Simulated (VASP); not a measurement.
# Br (Im-3m) in VASP: relaxation of cell and atoms with PBEsol

Aim: the relaxation of cell and atoms of Br with PBEsol.

Program: VASP 6.6.1. These are calculated values, not measurements. Logs are shortened: lines on timing, memory, paths and dates and some standing lists are left out, and cuts for length are marked.

### Step 1. The cell of the first run

It takes space group Im-3m (No. 229, cubic). The conventional cell has a = 2.894 Å, b = 2.894 Å, c = 2.894 Å, α = 90.00°, β = 90.00°, γ = 90.00°. Br (site symmetry m-3m) has 14 Br at 2.51 to 2.89 Å within 3.3 Å.

### Step 2. Relaxation of cell and atoms, PBEsol, target pressure 140 GPa, at which the enthalpy is minimised

Input file INCAR:

```
  PREC = Accurate
  ENCUT = 500
  EDIFF = 1E-7
  ISMEAR = -1
  SIGMA = 0.08
  LREAL = F
  LASPH = T
  NELM = 120
  ALGO = Normal
  ISIF = 3
  LWAVE = F
  LCHARG = F
  GGA = PS
  IBRION = 2
  NSW = 60
  EDIFFG = -0.005
  PSTRESS = 1400.0
  GGA_COMPAT = F
  NELMIN = 4
```

Input file KPOINTS:

```
Automatic mesh
0
Gamma
  18 18 18
```

Input file POSCAR:

```
Br
1.0
   -1.4468569285      1.4468569285      1.4468569285
    1.4468569285     -1.4468569285      1.4468569285
    1.4468569285      1.4468569285     -1.4468569285
Br
1
Direct
    0.0000000000      0.0000000000      0.0000000000
```

Potentials or basis: VASP PAW PBE potentials, release 64 (Br).

The run is started by

```console
> cat potpaw_PBE.64/Br/POTCAR > POTCAR
> mpirun -np 1 vasp_std > vasp.out
```

OUTCAR:

```text
PREC = Accurate
   ENCUT = 500
   EDIFF = 1E-7
   ISMEAR = -1
   LREAL = F
   LASPH = T
   NELM = 120
   ISIF = 3
   GGA = PS
   IBRION = 2
   NSW = 60
   EDIFFG = -0.005
   PSTRESS = 1400.0
   NELMIN = 4

 ion  position               nearest neighbor table
   1  0.000  0.000  0.000-

  LATTYP: Found a body centered cubic cell.
 ALAT       =     2.8937138570

  Lattice vectors:

 A1 = (  -1.4468569285,   1.4468569285,   1.4468569285)
 A2 = (   1.4468569285,  -1.4468569285,   1.4468569285)
 A3 = (   1.4468569285,   1.4468569285,  -1.4468569285)

Analysis of symmetry for initial positions (statically):
=====================================================================
 Subroutine PRICEL returns:
 Original cell was already a primitive cell.

 Routine SETGRP: Setting up the symmetry group for a
 body centered cubic supercell.

 Subroutine GETGRP returns: Found 48 space group operations
 (whereof 48 operations were pure point group operations)
 out of a pool of 48 trial point group operations.

The static configuration has the point symmetry O_h .

Analysis of symmetry for dynamics (positions and initial velocities):
=====================================================================
 Subroutine PRICEL returns:
 Original cell was already a primitive cell.

 Routine SETGRP: Setting up the symmetry group for a
 body centered cubic supercell.

 Subroutine GETGRP returns: Found 48 space group operations
 (whereof 48 operations were pure point group operations)
 out of a pool of 48 trial point group operations.

The dynamic configuration has the point symmetry O_h .

 Subroutine INISYM returns: Found 48 space group operations
 (whereof 48 operations are pure point group operations),
 and found     1 'primitive' translations

----------------------------------------------------------------------------------------

                                     Primitive cell

  volume of cell :      12.1154

  direct lattice vectors                    reciprocal lattice vectors
    -1.446856928  1.446856928  1.446856928     0.000000000  0.345576670  0.345576670
     1.446856928 -1.446856928  1.446856928     0.345576670  0.000000000  0.345576670
     1.446856928  1.446856928 -1.446856928     0.345576670  0.345576670  0.000000000

  length of vectors
     2.506029711  2.506029711  2.506029711     0.488719214  0.488719214  0.488719214

  position of ions in fractional coordinates (direct lattice)
     0.000000000  0.000000000  0.000000000

  ion indices of the primitive-cell ions
   primitive index   ion index
                 1           1

----------------------------------------------------------------------------------------

 KPOINTS: Automatic mesh

Automatic generation of k-mesh.
 Grid dimensions read from file:
 generate k-points for:   18   18   18

 Generating k-lattice:

  Cartesian coordinates                     Fractional coordinates (reciprocal lattice)
     0.000000000  0.019198704  0.019198704     0.055555556  0.000000000  0.000000000
     0.019198704  0.000000000  0.019198704     0.000000000  0.055555556  0.000000000
     0.019198704  0.019198704  0.000000000     0.000000000  0.000000000  0.055555556

  Length of vectors
     0.027151067  0.027151067  0.027151067

  Shift w.r.t. Gamma in fractional coordinates (k-lattice)
     0.000000000  0.000000000  0.000000000

 Subroutine IBZKPT returns following result:
 ===========================================

 Found    195 irreducible k-points:

 Following reciprocal coordinates:
            Coordinates               Weight
  0.000000  0.000000  0.000000      1.000000
  0.055556  0.000000  0.000000     12.000000
  0.111111  0.000000  0.000000     12.000000
  0.166667  0.000000  0.000000     12.000000
  0.222222  0.000000  0.000000     12.000000
  0.277778  0.000000  0.000000     12.000000
[... 16 lines left out ...]
  0.333333  0.111111  0.000000     48.000000
  0.388889  0.111111 -0.000000     48.000000
 [... further k-points ...]
   k-points           NKPTS =    195   k-points in BZ     NKDIM =    195   number of bands    NBANDS=      7
   number of dos      NEDOS =    301   number of ions     NIONS =      1
   total plane-waves  NPLWV =   5832
   dimension x,y,z NGX =    18 NGY =   18 NGZ =   18
   dimension x,y,z NGXF=    36 NGYF=   36 NGZF=   36
   ions per type =               1
   NGX,Y,Z   is equivalent  to a cutoff of  11.94, 11.94, 11.94 a.u.
   NGXF,Y,Z  is equivalent  to a cutoff of  23.88, 23.88, 23.88 a.u.
 SYSTEM =  unknown system
   PREC   = accura    normal or accurate (medium, high low for compatibility)
   ISTART =      0    job   : 0-new  1-cont  2-samecut
   ICHARG =      2    charge: 1-file 2-atom 10-const
   ISPIN  =      1    spin polarized calculation?
   LNONCOLLINEAR =      F non collinear calculations
   LSORBIT =      F    spin-orbit coupling
   LASPH  =      T    aspherical Exc in radial PAW
   ENCUT  =  500.0 eV  36.75 Ry    6.06 a.u.   4.57  4.57  4.57*2*pi/ulx,y,z
   NELM   =    120;   NELMIN=  4; NELMDL= -5     # of ELM steps
   EDIFF  = 0.1E-06   stopping-criterion for ELM
   LREAL  =      F    real-space projection
   EDIFFG = -.5E-02   stopping-criterion for IOM
   NSW    =     60    number of steps for IOM
   IBRION =      2    ionic relax: 0-MD 1-quasi-New 2-CG
   NFREE  =      1    steps in history (QN), initial steepest desc. (CG)
   ISIF   =      3    stress and relaxation
   ISYM   =      2    0-nonsym 1-usesym 2-fastsym
   POTIM  = 0.5000    time-step for ionic-motion
   TEBEG  =    0.0;   TEEND  =   0.0 temperature during run
   PSTRESS= 1400.0 pullay stress
   NELECT =       7.0000    total number of electrons
   NUPDOWN=      -1.0000    fix difference up-down
   EMIN   =  10.00;   EMAX   =-10.00  energy-range for DOS
   EFERMI =   0.00;   METHOD = LEGACY
   ISMEAR =    -1;   SIGMA  =   0.08  broadening in eV -4-tet -1-fermi 0-gaus
   EFERMI_NEDOS =   21; number of points for ismear=-14 and -15
   IALGO  =     38    algorithm
   IMIX   =      4    mixing-type and parameters
     AMIX     =   0.40;   BMIX     =  1.00
     AMIX_MAG =   1.60;   BMIX_MAG =  1.00
  volume/ion in A,a.u.               =      12.12        81.76
  Fermi-wavevector in a.u.,A,eV,Ry     =   1.363521  2.576682 25.295820  1.859190
  Thomas-Fermi vector in A             =   2.489917
   LORBIT       =      0    0 simple, 1 ext, 2 COOP (PROOUT), +10 PAW based schemes
   GGA     = PS    functional components
   LHFCALC =     F    Hartree Fock is set to
   AEXX    =    0.0000 exact exchange contribution
   IVDW    =     0    specifies the selected vdW correction
   LEPSILON=     F    determine dielectric tensor
   LRPA    =     F    only Hartree local field effects (RPA)
 conjugate gradient relaxation of ions
 non-spin polarized calculation
  energy-cutoff  :      500.00
  volume of cell :       12.12
 maximum number of plane-waves:       325
   NGX =  9   NGY =  9   NGZ =  9

--------------------------------------- Ionic step        1  -------------------------------------------

 number of electron       7.0000002 magnetization

 Free energy of the ion-electron system (eV)
  ---------------------------------------------------
  ext. energy  EPLUGINS =         0.00000000
  ---------------------------------------------------
  free energy    TOTEN  =         1.65457229 eV

  energy without entropy =        1.66719702  energy(sigma->0) =        1.66088466

------------------------ aborting loop because EDIFF is reached ----------------------------------------

  FORCE on cell =-STRESS in cart. coord.  units (eV):
  Direction    XX          YY          ZZ          XY          YZ          ZX
  --------------------------------------------------------------------------------------
  -------------------------------------------------------------------------------------
  Total       11.4041710     11.4041710     11.4041710      0.0000000     -0.0000000     -0.0000000
  in kB     1508.1257199   1508.1257199   1508.1257199      0.0000000     -0.0000000     -0.0000000
  external PRESSURE =     108.1257199 kB  Pullay stress =    1400.0000000 kB
[... 96 lines left out ...]
  enthalpy is  TOTEN    =        12.2330201874 eV   P V=       10.8101824341

--------------------------------------- Ionic step        4  -------------------------------------------

 number of electron       7.0000004 magnetization

 Free energy of the ion-electron system (eV)
  ---------------------------------------------------
  ext. energy  EPLUGINS =         0.00000000
  ---------------------------------------------------
  free energy    TOTEN  =         1.43302385 eV

  energy without entropy =        1.44604285  energy(sigma->0) =        1.43953335

 E-fermi :  13.4639     XC(G=0): -13.2540

 val. band max:       13.4563005305   @ k =   0.3333   0.0556   0.0556
 cond. band min:      13.4840977502   @ k =  -0.2222   0.2222   0.0556
 fundamental gap:      0.0277972197
 Fermi energy:        13.4638548786

 k-point     1 :       0.0000    0.0000    0.0000
  band No.  band energies     occupation
      1     -10.6509      2.00000
      2      16.6232      0.00000
      3      16.6232      0.00000
      4      16.6232      0.00000
      5      26.0969      0.00000
      6      26.0969      0.00000
      7      26.0969      0.00000
[... 221 lines left out ...]
 k-point    24 :       0.3889    0.1111   -0.0000
  band No.  band energies     occupation
      1      -4.5843      2.00000
      2       1.5644      2.00000
      3       9.8352      2.00000
      4      13.5960      0.32170
      5      20.7228      0.00000
      6      23.0662      0.00000
      7      30.4376      0.00000

 [... further k-points ...]

------------------------ aborting loop because EDIFF is reached ----------------------------------------

  FORCE on cell =-STRESS in cart. coord.  units (eV):
  Direction    XX          YY          ZZ          XY          YZ          ZX
  --------------------------------------------------------------------------------------
  -------------------------------------------------------------------------------------
  Total       10.7993789     10.7993789     10.7993789      0.0000000     -0.0000000     -0.0000000
  in kB     1399.9224399   1399.9224399   1399.9224399      0.0000000     -0.0000000     -0.0000000
  external PRESSURE =      -0.0775601 kB  Pullay stress =    1400.0000000 kB
[... 16 lines left out ...]
  FREE ENERGIE OF THE ION-ELECTRON SYSTEM (eV)
  ---------------------------------------------------
  free  energy   TOTEN  =         1.4330238480 eV

  energy  without entropy=        1.4460428487  energy(sigma->0) =        1.43953335

  enthalpy is  TOTEN    =        12.2330010891 eV   P V=       10.7999772411

 reached required accuracy - stopping structural energy minimisation
```

Run time: 34 s. Hardware: 1 thread of Intel Xeon 8481C, shared host; peak memory 0.13 GiB.

Results:

- Free energy: 1.4330 eV
- Relaxed volume: 12.36 Å³/atom
- Relaxed cell: a = 2.523 Å, b = 2.523 Å, c = 2.523 Å, α = 109.47°, β = 109.47°, γ = 109.47°
- Space group after relaxing (to 0.1 Å): Im-3m (No. 229)
- Energy change on relaxing (the run minimises the enthalpy): -221.5 meV/atom
- Ionic steps: 4
- Pressure after relaxing: 140.0 GPa
- Band gap on the k mesh: zero (an odd number of electrons rules out a gap without spin polarisation)

Step by step:
| step | energy change (eV) | largest force (eV/Å) | pressure (GPa) | volume (Å³) |
| --- | --- | --- | --- | --- |
| 1 | 0.0000 | 0.0000 | 150.81 | 12.12 |
| 2 | -1.1297 | 0.0000 | 96.32 | 13.61 |
| 3 | -0.2317 | 0.0000 | 139.50 | 12.37 |
| 4 | -0.2215 | 0.0000 | 139.99 | 12.36 |

Final structure:
```
Br
1.0
    -1.45652    1.45652    1.45652
     1.45652   -1.45652    1.45652
     1.45652    1.45652   -1.45652
Br
1
Direct
  0.00000 0.00000 0.00000
```

Caveat: the cell is relaxed towards a set pressure, so the run minimises the enthalpy, not the energy; the PAW data sets were made with another functional, which shifts forces and pressure a little; an odd number of electrons without spin polarisation forces a metal; a magnetic or distorted state may lie lower.

The gap in the log of VASP goes by the Fermi energy; the results here count the filled bands.